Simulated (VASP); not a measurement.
# Na3I4 (R-3m) in VASP: single point with r2SCAN

Aim: the single point of Na3I4 with r2SCAN.

All numbers are computed with VASP 6.6.1; they aren't measurements. Logs are shortened: lines on timing, memory, paths and dates and some standing lists are left out, and cuts for length are marked.

## Step 1: The cell of the first run

The structure is trigonal, space group R-3m (No. 166). The conventional cell has a = 4.802 Å, b = 4.802 Å, c = 36.030 Å, α = 90.00°, β = 90.00°, γ = 120.00°. I (site symmetry 3m) has 4 Na at 2.80 to 3.21 Å within 3.7 Å. I (site symmetry 3m) has 4 Na at 2.74 to 3.13 Å within 3.6 Å. Na (site symmetry 3m) has 5 I at 2.74 to 3.21 Å within 3.6 Å. Na (site symmetry -3m) has 6 I at 3.13 Å within 4.1 Å.

## Step 2: Single point, r2SCAN

The input, POSCAR:

```
Na3I4
1.0
    4.8016400000      0.0000000000      0.0000000000
   -2.4008200000      4.1583440000      0.0000000000
   -2.4008200000      1.3861150000     12.0101140000
I Na
4 3
Direct
    0.1280000000      0.8720000000      0.3840000000
    0.8720000000      0.1280000000      0.6160000000
    0.2930000000      0.7070000000      0.8790000000
    0.7070000000      0.2930000000      0.1210000000
    0.2170000000      0.7830000000      0.6510000000
    0.7830000000      0.2170000000      0.3490000000
    0.0000000000      0.0000000000      0.0000000000
```

The input, INCAR.step1:

```
PREC = Accurate
ENCUT = 520
ISMEAR = -1
SIGMA = 0.1
LREAL = F
LASPH = T
NELM = 80
NBANDS = 34
GGA = PE
ALGO = Normal
EDIFF = 1E-4
LWAVE = T
LCHARG = F
```

The input, INCAR.step2:

```
PREC = Accurate
ENCUT = 520
EDIFF = 1E-7
ISMEAR = -1
SIGMA = 0.1
LREAL = F
LASPH = T
NELM = 80
ALGO = Normal
ISIF = 2
LWAVE = F
LCHARG = T
METAGGA = R2SCAN
LMIXTAU = T
LELF = T
LVHAR = T
NBANDS = 34
ISTART = 1
```

The input, KPOINTS:

```
Automatic mesh
0
Gamma
  8 8 8
```

Potentials or basis: VASP PAW PBE potentials, release 64 (I, Na_pv).

Run with:

```bash
$ cat potpaw_PBE.64/I/POTCAR potpaw_PBE.64/Na_pv/POTCAR > POTCAR
$ cp INCAR.step1 INCAR
$ mpirun -np 1 vasp_std > vasp.out
$ cp INCAR.step2 INCAR
$ mpirun -np 1 vasp_std > vasp.out
```

OUTCAR:

```text
PREC = Accurate
   ENCUT = 520
   EDIFF = 1E-7
   ISMEAR = -1
   LREAL = F
   LASPH = T
   NELM = 80
   ISIF = 2
   METAGGA = R2SCAN
   ISTART = 1

 ion  position               nearest neighbor table
   1  0.128  0.872  0.384-   6 2.80   6 2.80   6 2.80
   2  0.872  0.128  0.616-   5 2.80   5 2.80   5 2.80
   3  0.293  0.707  0.879-   5 2.74   7 3.13   7 3.13   7 3.13
   4  0.707  0.293  0.121-   6 2.74   7 3.13   7 3.13   7 3.13
   5  0.217  0.783  0.651-   3 2.74   2 2.80   2 2.80   2 2.80
   6  0.783  0.217  0.349-   4 2.74   1 2.80   1 2.80   1 2.80
   7  0.000  0.000  0.000-   4 3.13   3 3.13   4 3.13   3 3.13   4 3.13   3 3.13

  LATTYP: Found a trigonal (rhomboedric) cell.
 ALAT       =    12.3259114033
 COS(alpha) =     0.9241227828

  Lattice vectors:

 A1 = (  -0.0000000000,  -2.7722290000,  12.0101140000)
 A2 = (   2.4008200000,   1.3861150000,  12.0101140000)
 A3 = (  -2.4008200000,   1.3861150000,  12.0101140000)

Analysis of symmetry for initial positions (statically):
=====================================================================
 Subroutine PRICEL returns:
 Original cell was already a primitive cell.

 Routine SETGRP: Setting up the symmetry group for a
 trigonal (rhombohedral) supercell.

 Subroutine GETGRP returns: Found 12 space group operations
 (whereof 12 operations were pure point group operations)
 out of a pool of 12 trial point group operations.

The static configuration has the point symmetry D_3d.

Analysis of symmetry for dynamics (positions and initial velocities):
=====================================================================
 Subroutine PRICEL returns:
 Original cell was already a primitive cell.

 Routine SETGRP: Setting up the symmetry group for a
 trigonal (rhombohedral) supercell.

 Subroutine GETGRP returns: Found 12 space group operations
 (whereof 12 operations were pure point group operations)
 out of a pool of 12 trial point group operations.

The dynamic configuration has the point symmetry D_3d.

 Subroutine INISYM returns: Found 12 space group operations
 (whereof 12 operations are pure point group operations),
 and found     1 'primitive' translations

[... 98 lines left out ...]
   ISPIN  =      1    spin polarized calculation?
   LNONCOLLINEAR =      F non collinear calculations
   LSORBIT =      F    spin-orbit coupling
   LASPH  =      T    aspherical Exc in radial PAW
   ENCUT  =  520.0 eV  38.22 Ry    6.18 a.u.   8.93  8.93 22.92*2*pi/ulx,y,z
   NELM   =     80;   NELMIN=  2; NELMDL=  0     # of ELM steps
   EDIFF  = 0.1E-06   stopping-criterion for ELM
   LREAL  =      F    real-space projection
   EDIFFG = 0.1E-05   stopping-criterion for IOM
   NSW    =      0    number of steps for IOM
   IBRION =     -1    ionic relax: 0-MD 1-quasi-New 2-CG
   NFREE  =      0    steps in history (QN), initial steepest desc. (CG)
   ISIF   =      2    stress and relaxation
   ISYM   =      2    0-nonsym 1-usesym 2-fastsym
   POTIM  = 0.5000    time-step for ionic-motion
   TEBEG  =    0.0;   TEEND  =   0.0 temperature during run
   PSTRESS=    0.0 pullay stress
   NELECT =      49.0000    total number of electrons
   NUPDOWN=      -1.0000    fix difference up-down
   EMIN   =  10.00;   EMAX   =-10.00  energy-range for DOS
   EFERMI =   0.00;   METHOD = LEGACY
   ISMEAR =    -1;   SIGMA  =   0.10  broadening in eV -4-tet -1-fermi 0-gaus
   EFERMI_NEDOS =   21; number of points for ismear=-14 and -15
   IALGO  =     38    algorithm
   IMIX   =      4    mixing-type and parameters
     AMIX     =   0.40;   BMIX     =  1.00
     AMIX_MAG =   1.60;   BMIX_MAG =  1.00
  volume/ion in A,a.u.               =      34.26       231.18
  Fermi-wavevector in a.u.,A,eV,Ry     =   0.964246  1.822161 12.650292  0.929770
  Thomas-Fermi vector in A             =   2.093861
   LORBIT       =      0    0 simple, 1 ext, 2 COOP (PROOUT), +10 PAW based schemes
   METAGGA = R2SCAN    functional components
   LHFCALC =     F    Hartree Fock is set to
   AEXX    =    0.0000 exact exchange contribution
   IVDW    =     0    specifies the selected vdW correction
   LEPSILON=     F    determine dielectric tensor
   LRPA    =     F    only Hartree local field effects (RPA)
 non-spin polarized calculation
  energy-cutoff  :      520.00
  volume of cell :      239.80
 maximum number of plane-waves:      6491
   NGX = 17   NGY = 17   NGZ = 45

 number of electron      48.9999988 magnetization

 Free energy of the ion-electron system (eV)
  ---------------------------------------------------
  ext. energy  EPLUGINS =         0.00000000
  ---------------------------------------------------
  free energy    TOTEN  =      -115.79601960 eV

  energy without entropy =     -115.58607841  energy(sigma->0) =     -115.69104901

 E-fermi :   0.9203     XC(G=0):  -8.1412

 val. band max:        0.9156252117   @ k =   0.2500   0.0000   0.3750
 cond. band min:       0.9349306621   @ k =   0.1250   0.0000   0.3750
 fundamental gap:      0.0193054505
 Fermi energy:         0.9202875113

 k-point     1 :       0.0000    0.0000    0.0000
  band No.  band energies     occupation
      1     -22.2940      2.00000
      2     -22.2861      2.00000
      3     -22.2860      2.00000
      4     -22.1566      2.00000
      5     -22.1528      2.00000
      6     -22.1487      2.00000
[... 877 lines left out ...]
     33       9.0252      0.00000
     34       9.3278      0.00000

 [... further k-points ...]
[... 5 lines left out ...]
  --------------------------------------------------------------------------------------
  -------------------------------------------------------------------------------------
  Total        6.4174090      6.4174145      7.9286370     -0.0000000      0.0000002      0.0000000
  in kB       42.8758912     42.8759279     52.9726837     -0.0000000      0.0000015      0.0000000
  external PRESSURE =      46.2415009 kB  Pullay stress =       0.0000000 kB

 VOLUME and BASIS-vectors are now :
 -----------------------------------------------------------------------------
  energy-cutoff  :      520.00
  volume of cell :      239.80
      direct lattice vectors                 reciprocal lattice vectors
     4.801640000  0.000000000  0.000000000     0.208262177  0.120240173  0.027754382
    -2.400820000  4.158344000  0.000000000     0.000000000  0.240480345 -0.027754392
    -2.400820000  1.386115000 12.010114000     0.000000000  0.000000000  0.083263156

 POSITION                                       TOTAL-FORCE (eV/Angst)
 -----------------------------------------------------------------------------------
     -2.40082      4.15834      4.61188        -0.000000     -0.000000     -0.075291
      2.40082      1.38611      7.39823         0.000000      0.000000      0.075291
     -2.40082      4.15834     10.55689         0.000000      0.000000      0.619274
      2.40082      1.38611      1.45322        -0.000000     -0.000000     -0.619274
     -2.40082      4.15834      7.81858        -0.000000     -0.000000     -0.549628
      2.40082      1.38611      4.19153         0.000000      0.000000      0.549628
      0.00000      0.00000      0.00000         0.000000      0.000000      0.000000
 -----------------------------------------------------------------------------------
    total drift:                               -0.000000      0.000000      0.000000

  FREE ENERGIE OF THE ION-ELECTRON SYSTEM (eV)
  ---------------------------------------------------
  free  energy   TOTEN  =      -115.7960196046 eV

  energy  without entropy=     -115.5860784069  energy(sigma->0) =     -115.69104901
```

OUTCAR.step1:

```text
PREC = Accurate
   ENCUT = 520
   ISMEAR = -1
   LREAL = F
   LASPH = T
[... 1127 lines left out ...]
      2.40082      1.38611      1.45322        -0.000000     -0.000000     -0.640687
     -2.40082      4.15834      7.81858         0.000000     -0.000000     -0.494205
      2.40082      1.38611      4.19153        -0.000000      0.000000      0.494205
      0.00000      0.00000      0.00000         0.000000      0.000000      0.000000
 -----------------------------------------------------------------------------------
    total drift:                               -0.000000      0.000000      0.000000

  FREE ENERGIE OF THE ION-ELECTRON SYSTEM (eV)
  ---------------------------------------------------
  free  energy   TOTEN  =       -15.7034883788 eV

  energy  without entropy=      -15.4900168086  energy(sigma->0) =      -15.59675259
```

Run time: 32 min. Hardware: 1 thread of Oxide Virtual Turin-like, shared host; peak memory 0.6 GiB.

What came out:

```
Free energy            : -115.7960 eV
Pressure               : 4.6 GPa
Largest force          : 0.619 eV/Å
Band gap on the k mesh : zero (an odd number of electrons rules out a gap without spin polarisation)
```

Forces in eV/Å, atoms in the order of the input:
```
I    0.000  0.000 -0.075
I    0.000  0.000  0.075
I    0.000  0.000  0.619
I    0.000  0.000 -0.619
Na   0.000  0.000 -0.550
Na   0.000  0.000  0.550
Na   0.000  0.000  0.000
```

Levels at points of the mesh, in eV from the Fermi level:
| k point | band 21 | band 22 | band 23 | band 24 | band 25 | band 26 | band 27 | band 28 | band 29 | band 30 |
| --- | --- | --- | --- | --- | --- | --- | --- | --- | --- | --- |
| (0.00, 0.00, 0.00) | -0.72 | -0.72 | -0.24 | -0.24 | 0.29 | 5.03 | 5.73 | 6.34 | 6.34 | 7.47 |
| (0.50, 0.00, 0.00) | -1.02 | -0.62 | -0.35 | -0.19 | -0.16 | 5.59 | 5.80 | 6.40 | 6.78 | 7.84 |
| (0.50, 0.50, 0.00) | -0.78 | -0.78 | -0.53 | -0.24 | -0.23 | 5.49 | 6.07 | 6.29 | 6.91 | 7.46 |
| (0.00, 0.00, 0.50) | -0.60 | -0.33 | -0.27 | -0.27 | -0.25 | 5.57 | 5.67 | 6.02 | 6.05 | 7.49 |

Caveat: the cell stands under pressure; the PAW data sets were made with another functional, which shifts forces and pressure a little; spin-orbit coupling is left out, which moves the levels of the heavy elements; an odd number of electrons without spin polarisation forces a metal; a magnetic or distorted state may lie lower.
